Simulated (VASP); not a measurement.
# Mg (Im-3m) in VASP: a series of runs

The runs below take Mg through electric field gradients, density of states, with PBE.

Everything below comes from runs of VASP 6.6.1. Logs are shortened: lines on timing, memory, paths and dates and some standing lists are left out, and cuts for length are marked.

### 1 The cell of the first run

Symmetry: Im-3m, No. 229, cubic system. The conventional cell has a = 3.560 Å, b = 3.560 Å, c = 3.560 Å, α = 90.00°, β = 90.00°, γ = 90.00°. Within 4.1 Å of Mg (site symmetry m-3m) lie 14 Mg at 3.08 to 3.56 Å.

### 2 Electric field gradients, PBE (volume scaled by 0.98)

INCAR

```
SYSTEM = Mg
ALGO     = Normal         ! electronic algorithm
EDIFF    = 1E-8           ! SCF threshold, eV
ENCUT    = 520            ! plane-wave cutoff, eV
GGA      = PE             ! functional
ISIF     = 2              ! what is computed and relaxed
ISMEAR   = -1             ! smearing method
LASPH    = .True.         ! aspherical terms in the spheres
LCHARG   = .False.        ! write CHGCAR
LEFG     = .True.       
LREAL    = .False.        ! projectors in reciprocal space
LWAVE    = .False.        ! write WAVECAR
NBANDS   = 7              ! bands
NELM     = 100            ! most SCF steps
PREC     = Accurate       ! precision mode
SIGMA    = 0.05           ! smearing width, eV
```

KPOINTS

```
k-points
0
Gamma
  13 13 13
  0 0 0
```

POSCAR

```
Mg
1.0
   -1.7798342930      1.7798342930      1.7798342930
    1.7798342930     -1.7798342930      1.7798342930
    1.7798342930      1.7798342930     -1.7798342930
Mg
1
Direct
    0.0000000000      0.0000000000      0.0000000000
```

Potentials or basis: VASP PAW PBE potentials, release 64 (Mg).

Run with:

```sh
> cat potpaw_PBE.64/Mg/POTCAR > POTCAR
> mpirun -np 1 vasp_std > vasp.out
```

OUTCAR:

```text
SYSTEM = Mg
   EDIFF = 1E-8
   ENCUT = 520
   GGA = PE
   ISIF = 2
   ISMEAR = -1
   LASPH = .True.
   LREAL = .False.
   NELM = 100
   PREC = Accurate

 ion  position               nearest neighbor table
   1  0.000  0.000  0.000-

  LATTYP: Found a body centered cubic cell.
 ALAT       =     3.5596685860

  Lattice vectors:

 A1 = (  -1.7798342930,   1.7798342930,   1.7798342930)
 A2 = (   1.7798342930,  -1.7798342930,   1.7798342930)
 A3 = (   1.7798342930,   1.7798342930,  -1.7798342930)

Analysis of symmetry for initial positions (statically):
=====================================================================
 Subroutine PRICEL returns:
 Original cell was already a primitive cell.

 Routine SETGRP: Setting up the symmetry group for a
 body centered cubic supercell.

 Subroutine GETGRP returns: Found 48 space group operations
 (whereof 48 operations were pure point group operations)
 out of a pool of 48 trial point group operations.

The static configuration has the point symmetry O_h .

Analysis of symmetry for dynamics (positions and initial velocities):
=====================================================================
 Subroutine PRICEL returns:
 Original cell was already a primitive cell.

 Routine SETGRP: Setting up the symmetry group for a
 body centered cubic supercell.

 Subroutine GETGRP returns: Found 48 space group operations
 (whereof 48 operations were pure point group operations)
 out of a pool of 48 trial point group operations.

The dynamic configuration has the point symmetry O_h .

 Subroutine INISYM returns: Found 48 space group operations
 (whereof 48 operations are pure point group operations),
 and found     1 'primitive' translations

----------------------------------------------------------------------------------------

                                     Primitive cell

  volume of cell :      22.5527

  direct lattice vectors                    reciprocal lattice vectors
    -1.779834293  1.779834293  1.779834293     0.000000000  0.280925029  0.280925029
     1.779834293 -1.779834293  1.779834293     0.280925029  0.000000000  0.280925029
     1.779834293  1.779834293 -1.779834293     0.280925029  0.280925029  0.000000000

  length of vectors
[... 104 lines left out ...]
   LORBIT       =      0    0 simple, 1 ext, 2 COOP (PROOUT), +10 PAW based schemes
   GGA     = PE    functional components
[... 5 lines left out ...]
 non-spin polarized calculation
  energy-cutoff  :      520.00
  volume of cell :       22.55
 maximum number of plane-waves:       621
   NGX = 11   NGY = 11   NGZ = 11

 number of electron       2.0000000 magnetization

 Free energy of the ion-electron system (eV)
  ---------------------------------------------------
  ext. energy  EPLUGINS =         0.00000000
  ---------------------------------------------------
  free energy    TOTEN  =        -1.47462911 eV

  energy without entropy =       -1.46942575  energy(sigma->0) =       -1.47202743

 E-fermi :   2.7755     XC(G=0):  -8.5493

 val. band max:        2.7459938837   @ k =   0.3846   0.0769   0.0769
 cond. band min:       2.8672669160   @ k =   0.3077   0.2308   0.1538
 fundamental gap:      0.1212730323
 Fermi energy:         2.7754664593

 k-point     1 :       0.0000    0.0000    0.0000
  band No.  band energies     occupation
      1      -4.2779      2.00000
      2      15.8803      0.00000
      3      15.8803      0.00000
      4      15.8803      0.00000
      5      17.9145      0.00000
      6      17.9145      0.00000
      7      18.0955      0.00000
[... 221 lines left out ...]
 k-point    24 :       0.2308    0.0769    0.0769
  band No.  band energies     occupation
      1      -1.7728      2.00000
      2       6.8559      0.00000
      3       9.8237      0.00000
      4      10.9053      0.00000
      5      16.7521      0.00000
      6      17.3630      0.00000
      7      20.3483      0.00000

 [... further k-points ...]
[... 5 lines left out ...]
  --------------------------------------------------------------------------------------
  -------------------------------------------------------------------------------------
  Total        0.0848111      0.0848111      0.0848111      0.0000000     -0.0000000      0.0000000
  in kB        6.0251047      6.0251047      6.0251047      0.0000000     -0.0000000      0.0000000
  external PRESSURE =       6.0251047 kB  Pullay stress =       0.0000000 kB

 VOLUME and BASIS-vectors are now :
 -----------------------------------------------------------------------------
  energy-cutoff  :      520.00
  volume of cell :       22.55
      direct lattice vectors                 reciprocal lattice vectors
    -1.779834293  1.779834293  1.779834293     0.000000000  0.280925029  0.280925029
     1.779834293 -1.779834293  1.779834293     0.280925029  0.000000000  0.280925029
     1.779834293  1.779834293 -1.779834293     0.280925029  0.280925029  0.000000000

 POSITION                                       TOTAL-FORCE (eV/Angst)
 -----------------------------------------------------------------------------------
      0.00000      0.00000      0.00000        -0.000000      0.000000     -0.000000
 -----------------------------------------------------------------------------------
    total drift:                                0.000000     -0.000000     -0.000000

  FREE ENERGIE OF THE ION-ELECTRON SYSTEM (eV)
  ---------------------------------------------------
  free  energy   TOTEN  =        -1.4746291078 eV

  energy  without entropy=       -1.4694257536  energy(sigma->0) =       -1.47202743

 Electric field gradients (V/A^2)
---------------------------------------------------------------------
 ion       V_xx      V_yy      V_zz      V_xy      V_xz      V_yz
---------------------------------------------------------------------
   1      -0.000    -0.000    -0.000    -0.000    -0.000    -0.000
---------------------------------------------------------------------

 Electric field gradients after diagonalization (V/A^2)
 (convention: |V_zz| > |V_xx| > |V_yy|)
----------------------------------------------------------------------
 ion       V_xx      V_yy      V_zz     asymmetry (V_yy - V_xx)/ V_zz
----------------------------------------------------------------------
   1       0.000     0.000    -0.000       0.000
----------------------------------------------------------------------

           NMR quadrupolar parameters

 Cq : quadrupolar parameter    Cq=e*Q*V_zz/h
 eta: asymmetry parameters     (V_yy - V_xx)/ V_zz
 Q  : nuclear electric quadrupole moment in mb (millibarn)
----------------------------------------------------------------------
 ion       Cq(MHz)       eta       Q (mb)
----------------------------------------------------------------------
   1      -0.000       0.000       1.000
----------------------------------------------------------------------
```

stdout:

```text
POSCAR found type information on POSCAR Mg
 POSCAR found :  1 types and       1 ions
 scaLAPACK will be used
 LDA part: xc-table for (Slater+PW92), standard interpolation
 POSCAR, INCAR and KPOINTS ok, starting setup
 FFT: planning ... GRIDC
 FFT: planning ... GRID_SOFT
 FFT: planning ... GRID
 WAVECAR not read
 entering main loop
ion   1
```

Wall time 16 s (1 thread of Intel Xeon 8259CL, shared host); peak memory 0.14 GiB.

Results:

| Item | Value |
| --- | --- |
| Free energy | -1.4746 eV |
| Pressure | 0.6 GPa |
| Band gap on the k mesh | zero (band 1 reaches 5.28 eV, above the bottom of band 2 at 1.94 eV) |

Levels at points of the mesh, in eV from the Fermi level:
| k point | band 1 | band 2 | band 3 | band 4 | band 5 |
| --- | --- | --- | --- | --- | --- |
| (0.00, 0.00, 0.00) | -7.05 | 13.10 | 13.10 | 13.10 | 15.14 |

Caveat: without QUAD_EFG the Cq values of the log hold for a quadrupole moment of 1 mb, not for the nuclei.

### 3 Electric field gradients, PBE (volume scaled by 1.02)

INCAR

```
SYSTEM = Mg
ALGO = Normal
EDIFF = 1E-8
ENCUT = 520
GGA = PE
ISIF = 2
ISMEAR = -1
LASPH = .True.
LCHARG = .False.
LEFG = .True.
LREAL = .False.
LWAVE = .False.
NBANDS = 7
NELM = 80
PREC = Accurate
SIGMA = 0.05
```

KPOINTS is that of step 2.

POSCAR

```
Mg
1.0
   -1.8037275373      1.8037275373      1.8037275373
    1.8037275373     -1.8037275373      1.8037275373
    1.8037275373      1.8037275373     -1.8037275373
Mg
1
Direct
    0.0000000000      0.0000000000      0.0000000000
```

Potentials or basis: VASP PAW PBE potentials, release 64 (Mg).

Run with:

```sh
> cat potpaw_PBE.64/Mg/POTCAR > POTCAR
> mpirun -np 1 vasp_std > vasp.out
```

OUTCAR:

```text
SYSTEM = Mg
   EDIFF = 1E-8
   ENCUT = 520
   GGA = PE
   ISIF = 2
   ISMEAR = -1
   LASPH = .True.
   LREAL = .False.
   NELM = 80
   PREC = Accurate

 ion  position               nearest neighbor table
   1  0.000  0.000  0.000-

  LATTYP: Found a body centered cubic cell.
 ALAT       =     3.6074550746

  Lattice vectors:

 A1 = (  -1.8037275373,   1.8037275373,   1.8037275373)
 A2 = (   1.8037275373,  -1.8037275373,   1.8037275373)
 A3 = (   1.8037275373,   1.8037275373,  -1.8037275373)

Analysis of symmetry for initial positions (statically):
=====================================================================
 Subroutine PRICEL returns:
 Original cell was already a primitive cell.

 Routine SETGRP: Setting up the symmetry group for a
 body centered cubic supercell.

 Subroutine GETGRP returns: Found 48 space group operations
 (whereof 48 operations were pure point group operations)
 out of a pool of 48 trial point group operations.

The static configuration has the point symmetry O_h .

Analysis of symmetry for dynamics (positions and initial velocities):
=====================================================================
 Subroutine PRICEL returns:
 Original cell was already a primitive cell.

 Routine SETGRP: Setting up the symmetry group for a
 body centered cubic supercell.

 Subroutine GETGRP returns: Found 48 space group operations
 (whereof 48 operations were pure point group operations)
 out of a pool of 48 trial point group operations.

The dynamic configuration has the point symmetry O_h .

 Subroutine INISYM returns: Found 48 space group operations
 (whereof 48 operations are pure point group operations),
[... 143 lines left out ...]
 val. band max:        2.5454319092   @ k =  -0.4615   0.4615   0.3077
 cond. band min:       2.6548429164   @ k =   0.3846   0.1538   0.0000
 fundamental gap:      0.1094110072
 Fermi energy:         2.5622240988

 k-point     1 :       0.0000    0.0000    0.0000
  band No.  band energies     occupation
      1      -4.3141      2.00000
      2      15.4020      0.00000
      3      15.4020      0.00000
      4      15.4020      0.00000
      5      17.3494      0.00000
      6      17.3494      0.00000
      7      17.3495      0.00000
[... 221 lines left out ...]
 k-point    24 :       0.2308    0.0769    0.0769
  band No.  band energies     occupation
      1      -1.8731      2.00000
      2       6.5539      0.00000
      3       9.4801      0.00000
      4      10.4150      0.00000
      5      16.2148      0.00000
      6      16.7715      0.00000
      7      19.6738      0.00000

 [... further k-points ...]
[... 5 lines left out ...]
  --------------------------------------------------------------------------------------
  -------------------------------------------------------------------------------------
  Total       -0.1141724     -0.1141724     -0.1141724     -0.0000000      0.0000000      0.0000000
  in kB       -7.7928940     -7.7928940     -7.7928940     -0.0000000      0.0000000      0.0000000
  external PRESSURE =      -7.7928940 kB  Pullay stress =       0.0000000 kB

 VOLUME and BASIS-vectors are now :
 -----------------------------------------------------------------------------
  energy-cutoff  :      520.00
  volume of cell :       23.47
      direct lattice vectors                 reciprocal lattice vectors
    -1.803727537  1.803727537  1.803727537     0.000000000  0.277203729  0.277203729
     1.803727537 -1.803727537  1.803727537     0.277203729  0.000000000  0.277203729
     1.803727537  1.803727537 -1.803727537     0.277203729  0.277203729  0.000000000

 POSITION                                       TOTAL-FORCE (eV/Angst)
 -----------------------------------------------------------------------------------
      0.00000      0.00000      0.00000        -0.000000      0.000000      0.000000
 -----------------------------------------------------------------------------------
    total drift:                                0.000000      0.000000     -0.000000

  FREE ENERGIE OF THE ION-ELECTRON SYSTEM (eV)
  ---------------------------------------------------
  free  energy   TOTEN  =        -1.4739953164 eV

  energy  without entropy=       -1.4689772921  energy(sigma->0) =       -1.47148630

 Electric field gradients (V/A^2)
---------------------------------------------------------------------
 ion       V_xx      V_yy      V_zz      V_xy      V_xz      V_yz
---------------------------------------------------------------------
   1      -0.000    -0.000     0.000    -0.000    -0.000    -0.000
---------------------------------------------------------------------

 Electric field gradients after diagonalization (V/A^2)
 (convention: |V_zz| > |V_xx| > |V_yy|)
----------------------------------------------------------------------
 ion       V_xx      V_yy      V_zz     asymmetry (V_yy - V_xx)/ V_zz
----------------------------------------------------------------------
   1       0.000     0.000    -0.000       0.000
----------------------------------------------------------------------

           NMR quadrupolar parameters

 Cq : quadrupolar parameter    Cq=e*Q*V_zz/h
 eta: asymmetry parameters     (V_yy - V_xx)/ V_zz
 Q  : nuclear electric quadrupole moment in mb (millibarn)
----------------------------------------------------------------------
 ion       Cq(MHz)       eta       Q (mb)
----------------------------------------------------------------------
   1      -0.000       0.000       1.000
----------------------------------------------------------------------
```

stdout:

```text
POSCAR found type information on POSCAR Mg
 POSCAR found :  1 types and       1 ions
 scaLAPACK will be used
 LDA part: xc-table for (Slater+PW92), standard interpolation
 POSCAR, INCAR and KPOINTS ok, starting setup
 FFT: planning ... GRIDC
 FFT: planning ... GRID_SOFT
 FFT: planning ... GRID
 WAVECAR not read
 entering main loop
ion   1
```

Run time: 16 s. Hardware: 1 thread of Intel Xeon 8259CL, shared host; peak memory 0.14 GiB.

What came out:

```yaml
Free_energy: -1.4740 eV
Pressure: -0.8 GPa
Band_gap_on_the_k_mesh: zero (band 1 reaches 5.02 eV, above the bottom of band 2 at 1.72 eV)
```

Caveat: without QUAD_EFG the Cq values of the log hold for a quadrupole moment of 1 mb, not for the nuclei.

(Continued in part 2 of 2.)
